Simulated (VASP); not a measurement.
# La (Im-3m) in VASP: a series of runs

The runs below take La through single point, with BLYP, rpbe exchange, lyp correlation, r2SCAN50.

Program: VASP 6.6.1. These are calculated values, not measurements. Logs are shortened: lines on timing, memory, paths and dates and some standing lists are left out, and cuts for length are marked.

**1. The cell of the first run**

Symmetry: Im-3m, No. 229, cubic system. Conventional cell: a = 4.070 Å, b = 4.070 Å, c = 4.070 Å, α = 90.00°, β = 90.00°, γ = 90.00°. La (site symmetry m-3m) has 14 La at 3.53 to 4.07 Å within 4.6 Å.

This isn't the form of La at room conditions, which is double hcp.

**2. Single point, BLYP, collinear spin, zero start**

The input, INCAR:

```
SYSTEM = La
AGGAC = 1.0
AGGAX = 1.0
ALDAC = 0.0
ALDAX = 1.0
ALGO = Normal
EDIFF = 1E-6
ENCUT = 500
GGA = B5
GGA_COMPAT = .False.
ISIF = 2
ISMEAR = -1
ISPIN = 2
LASPH = .True.
LCHARG = .False.
LMAXMIX = 6
LORBIT = 11
LREAL = .False.
LWAVE = .False.
MAGMOM = 0
NBANDS = 16
NELM = 200
NUPDOWN = 0.0
PREC = Accurate
SIGMA = 0.025
```

The input, KPOINTS:

```
k-points
0
Gamma
  9 9 9
  0 0 0
```

The input, POSCAR:

```
La
1.0
   -2.0352332733      2.0352332733      2.0352332733
    2.0352332733     -2.0352332733      2.0352332733
    2.0352332733      2.0352332733     -2.0352332733
La
1
Direct
    0.0000000000      0.0000000000      0.0000000000
```

Potentials or basis: VASP PAW PBE potentials, release 64 (La).

Run with:

```console
cat potpaw_PBE.64/La/POTCAR > POTCAR
mpirun -np 1 vasp_std > vasp.out
```

OUTCAR:

```text
SYSTEM = La
   EDIFF = 1E-6
   ENCUT = 500
   GGA = B5
   ISIF = 2
   ISMEAR = -1
   ISPIN = 2
   LASPH = .True.
   LORBIT = 11
   LREAL = .False.
   NELM = 200
   NUPDOWN = 0.0
   PREC = Accurate

 ion  position               nearest neighbor table
   1  0.000  0.000  0.000-

  LATTYP: Found a body centered cubic cell.
 ALAT       =     4.0704665466

  Lattice vectors:

 A1 = (  -2.0352332733,   2.0352332733,   2.0352332733)
 A2 = (   2.0352332733,  -2.0352332733,   2.0352332733)
 A3 = (   2.0352332733,   2.0352332733,  -2.0352332733)

Analysis of symmetry for initial positions (statically):
=====================================================================
 Subroutine PRICEL returns:
 Original cell was already a primitive cell.

 Routine SETGRP: Setting up the symmetry group for a
 body centered cubic supercell.

 Subroutine GETGRP returns: Found 48 space group operations
 (whereof 48 operations were pure point group operations)
 out of a pool of 48 trial point group operations.

The static configuration has the point symmetry O_h .

Analysis of symmetry for dynamics (positions and initial velocities):
=====================================================================
 Subroutine PRICEL returns:
 Original cell was already a primitive cell.

 Routine SETGRP: Setting up the symmetry group for a
 body centered cubic supercell.

 Subroutine GETGRP returns: Found 48 space group operations
 (whereof 48 operations were pure point group operations)
 out of a pool of 48 trial point group operations.

The dynamic configuration has the point symmetry O_h .

Analysis of structural, dynamic, and magnetic symmetry:
=====================================================================
 Subroutine PRICEL returns:
 Original cell was already a primitive cell.

 Routine SETGRP: Setting up the symmetry group for a
 body centered cubic supercell.

 Subroutine GETGRP returns: Found 48 space group operations
 (whereof 48 operations were pure point group operations)
 out of a pool of 48 trial point group operations.

The overall configuration has the point symmetry O_h .

 Subroutine INISYM returns: Found 48 space group operations
 (whereof 48 operations are pure point group operations),
 and found     1 'primitive' translations

----------------------------------------------------------------------------------------

                                     Primitive cell

  volume of cell :      33.7212

  direct lattice vectors                    reciprocal lattice vectors
    -2.035233273  2.035233273  2.035233273     0.000000000  0.245672084  0.245672084
     2.035233273 -2.035233273  2.035233273     0.245672084  0.000000000  0.245672084
     2.035233273  2.035233273 -2.035233273     0.245672084  0.245672084  0.000000000

  length of vectors
     3.525127435  3.525127435  3.525127435     0.347432793  0.347432793  0.347432793

  position of ions in fractional coordinates (direct lattice)
     0.000000000  0.000000000  0.000000000

  ion indices of the primitive-cell ions
   primitive index   ion index
                 1           1

----------------------------------------------------------------------------------------

 KPOINTS: k-points

Automatic generation of k-mesh.
 Grid dimensions read from file:
 generate k-points for:    9    9    9

 Generating k-lattice:

  Cartesian coordinates                     Fractional coordinates (reciprocal lattice)
     0.000000000  0.027296898  0.027296898     0.111111111  0.000000000  0.000000000
     0.027296898  0.000000000  0.027296898     0.000000000  0.111111111  0.000000000
     0.027296898  0.027296898  0.000000000     0.000000000  0.000000000  0.111111111

  Length of vectors
     0.038603644  0.038603644  0.038603644

  Shift w.r.t. Gamma in fractional coordinates (k-lattice)
     0.000000000  0.000000000  0.000000000

 Subroutine IBZKPT returns following result:
 ===========================================

 Found     35 irreducible k-points:

 Following reciprocal coordinates:
            Coordinates               Weight
  0.000000  0.000000  0.000000      1.000000
  0.111111  0.000000  0.000000     12.000000
  0.222222  0.000000  0.000000     12.000000
  0.333333  0.000000  0.000000     12.000000
  0.444444  0.000000  0.000000     12.000000
  0.111111  0.111111  0.000000     24.000000
[... 16 lines left out ...]
 -0.333333  0.444444  0.111111     48.000000
 -0.444444 -0.444444  0.111111     24.000000
 [... further k-points ...]
   k-points           NKPTS =     35   k-points in BZ     NKDIM =     35   number of bands    NBANDS=     16
   number of dos      NEDOS =    301   number of ions     NIONS =      1
   total plane-waves  NPLWV =  21952
   dimension x,y,z NGX =    28 NGY =   28 NGZ =   28
   dimension x,y,z NGXF=    56 NGYF=   56 NGZF=   56
   ions per type =               1
   NGX,Y,Z   is equivalent  to a cutoff of  13.20, 13.20, 13.20 a.u.
   NGXF,Y,Z  is equivalent  to a cutoff of  26.41, 26.41, 26.41 a.u.
 SYSTEM =  La
   PREC   = accura    normal or accurate (medium, high low for compatibility)
   ISTART =      0    job   : 0-new  1-cont  2-samecut
   ICHARG =      2    charge: 1-file 2-atom 10-const
   ISPIN  =      2    spin polarized calculation?
   LNONCOLLINEAR =      F non collinear calculations
   LSORBIT =      F    spin-orbit coupling
   LASPH  =      T    aspherical Exc in radial PAW
   ENCUT  =  500.0 eV  36.75 Ry    6.06 a.u.   6.43  6.43  6.43*2*pi/ulx,y,z
   NELM   =    200;   NELMIN=  2; NELMDL= -5     # of ELM steps
   EDIFF  = 0.1E-05   stopping-criterion for ELM
   LREAL  =      F    real-space projection
   EDIFFG = 0.1E-04   stopping-criterion for IOM
   NSW    =      0    number of steps for IOM
   IBRION =     -1    ionic relax: 0-MD 1-quasi-New 2-CG
   NFREE  =      0    steps in history (QN), initial steepest desc. (CG)
   ISIF   =      2    stress and relaxation
   ISYM   =      2    0-nonsym 1-usesym 2-fastsym
   POTIM  = 0.5000    time-step for ionic-motion
   TEBEG  =    0.0;   TEEND  =   0.0 temperature during run
   PSTRESS=    0.0 pullay stress
   NELECT =      11.0000    total number of electrons
   NUPDOWN=       0.0000    fix difference up-down
   EMIN   =  10.00;   EMAX   =-10.00  energy-range for DOS
   EFERMI =   0.00;   METHOD = LEGACY
   ISMEAR =    -1;   SIGMA  =   0.03  broadening in eV -4-tet -1-fermi 0-gaus
   EFERMI_NEDOS =   21; number of points for ismear=-14 and -15
   IALGO  =     38    algorithm
   IMIX   =      4    mixing-type and parameters
     AMIX     =   0.40;   BMIX     =  1.00
     AMIX_MAG =   1.60;   BMIX_MAG =  1.00
  volume/ion in A,a.u.               =      33.72       227.56
  Fermi-wavevector in a.u.,A,eV,Ry     =   1.126951  2.129628 17.279638  1.270018
  Thomas-Fermi vector in A             =   2.263635
   LORBIT       =     11    0 simple, 1 ext, 2 COOP (PROOUT), +10 PAW based schemes
   GGA     = B5    functional components
   LHFCALC =     F    Hartree Fock is set to
   AEXX    =    0.0000 exact exchange contribution
   IVDW    =     0    specifies the selected vdW correction
   LEPSILON=     F    determine dielectric tensor
   LRPA    =     F    only Hartree local field effects (RPA)
 spin polarized calculation
  energy-cutoff  :      500.00
  volume of cell :       33.72
 maximum number of plane-waves:       887
 NGX is ok and might be reduce to    28

 number of electron      10.9999999 magnetization      -0.0000000

 number of electron      10.9999999 magnetization       0.0000000

 Free energy of the ion-electron system (eV)
  ---------------------------------------------------
  ext. energy  EPLUGINS =         0.00000000
  ---------------------------------------------------
  free energy    TOTEN  =        -3.73131902 eV

  energy without entropy =       -3.72501839  energy(sigma->0) =       -3.72816870

 E-fermi :   9.3189     XC(G=0):  -9.3881

 val. band max:        9.3015662723   @ k =   0.2222   0.2222   0.0000
 cond. band min:       9.3379690907   @ k =   0.3333   0.0000   0.0000
 fundamental gap:      0.0364028184
 Fermi energy:         9.3187819315

 spin component 1

 k-point     1 :       0.0000    0.0000    0.0000
  band No.  band energies     occupation
      1     -23.4700      1.00000
      2      -6.2382      1.00000
      3      -6.2382      1.00000
      4      -6.2382      1.00000
      5       6.3867      1.00000
      6      10.8023      0.00000
[... 8 lines left out ...]
     15      11.8919      0.00000
     16      13.3228      0.00000

 k-point     2 :       0.1111    0.0000    0.0000
  band No.  band energies     occupation
      1     -23.4361      1.00000
      2      -6.4785      1.00000
      3      -6.3077      1.00000
      4      -6.2418      1.00000
      5       6.8158      1.00000
      6      10.3252      0.00000
[... 8 lines left out ...]
     15      12.1640      0.00000
     16      13.1497      0.00000
[... 387 lines left out ...]
      5       8.4087      1.00000
      6       9.2918      0.74665
[... 8 lines left out ...]
     15      13.1549      0.00000
     16      14.8449      0.00000

 k-point    24 :      -0.4444   -0.4444    0.1111
  band No.  band energies     occupation
      1     -23.1181      1.00000
      2      -7.8417      1.00000
      3      -7.0850      1.00000
      4      -6.5298      1.00000
      5       8.2189      1.00000
      6       9.5392      0.00015
[... 8 lines left out ...]
     15      13.2378      0.00000
     16      15.5750      0.00000

 [... further k-points ...]

 spin component 2

 k-point     1 :       0.0000    0.0000    0.0000
  band No.  band energies     occupation
      1     -23.4697      1.00000
      2      -6.2384      1.00000
      3      -6.2384      1.00000
      4      -6.2384      1.00000
      5       6.3872      1.00000
      6      10.8032      0.00000
[... 8 lines left out ...]
     15      11.8929      0.00000
     16      13.3227      0.00000

 k-point     2 :       0.1111    0.0000    0.0000
  band No.  band energies     occupation
      1     -23.4358      1.00000
      2      -6.4787      1.00000
      3      -6.3079      1.00000
      4      -6.2419      1.00000
      5       6.8163      1.00000
      6      10.3255      0.00000
[... 8 lines left out ...]
     15      12.1647      0.00000
     16      13.1498      0.00000
[... 387 lines left out ...]
      5       8.4088      1.00000
      6       9.2919      0.74631
[... 8 lines left out ...]
     15      13.1552      0.00000
     16      14.8450      0.00000

 k-point    24 :      -0.4444   -0.4444    0.1111
  band No.  band energies     occupation
      1     -23.1178      1.00000
      2      -7.8419      1.00000
      3      -7.0852      1.00000
      4      -6.5300      1.00000
      5       8.2190      1.00000
      6       9.5393      0.00015
[... 8 lines left out ...]
     15      13.2382      0.00000
     16      15.5750      0.00000

 [... further k-points ...]
[... 5 lines left out ...]
  --------------------------------------------------------------------------------------
  -------------------------------------------------------------------------------------
  Total        1.2258349      1.2258349      1.2258349     -0.0000000      0.0000000     -0.0000000
  in kB       58.2424992     58.2424992     58.2424992     -0.0000000      0.0000000     -0.0000000
  external PRESSURE =      58.2424992 kB  Pullay stress =       0.0000000 kB

 VOLUME and BASIS-vectors are now :
 -----------------------------------------------------------------------------
  energy-cutoff  :      500.00
  volume of cell :       33.72
      direct lattice vectors                 reciprocal lattice vectors
    -2.035233273  2.035233273  2.035233273     0.000000000  0.245672084  0.245672084
     2.035233273 -2.035233273  2.035233273     0.245672084  0.000000000  0.245672084
     2.035233273  2.035233273 -2.035233273     0.245672084  0.245672084  0.000000000

 POSITION                                       TOTAL-FORCE (eV/Angst)
 -----------------------------------------------------------------------------------
      0.00000      0.00000      0.00000        -0.000000      0.000000     -0.000000
 -----------------------------------------------------------------------------------
    total drift:                                0.000000      0.000000      0.000000

  FREE ENERGIE OF THE ION-ELECTRON SYSTEM (eV)
  ---------------------------------------------------
  free  energy   TOTEN  =        -3.7313190151 eV

  energy  without entropy=       -3.7250183934  energy(sigma->0) =       -3.72816870

 total charge

# of ion       s       p       d       f       tot
--------------------------------------------------
    1        2.056   5.546   1.004   0.110   8.715

 magnetization (x)

# of ion       s       p       d       f       tot
--------------------------------------------------
    1        0.000  -0.000  -0.000   0.000   0.000
```

Wall time 43 s (1 thread of Intel Xeon Platinum 8488C (Sapphire Rapids), shared host); peak memory 0.19 GiB.

What came out:

- Free energy: -3.7313 eV
- Pressure: 5.8 GPa
- Net moment: 0.00 μB per cell
- Valence electrons inside the program's atomic spheres: La 8.71

Caveat: the cell stands under pressure; the PAW data sets were made with another functional, which shifts forces and pressure a little; spin-orbit coupling is left out, which moves the levels of the heavy elements; the total moment is fixed, so each spin has its own Fermi level.

(Continued in part 2 of 2.)
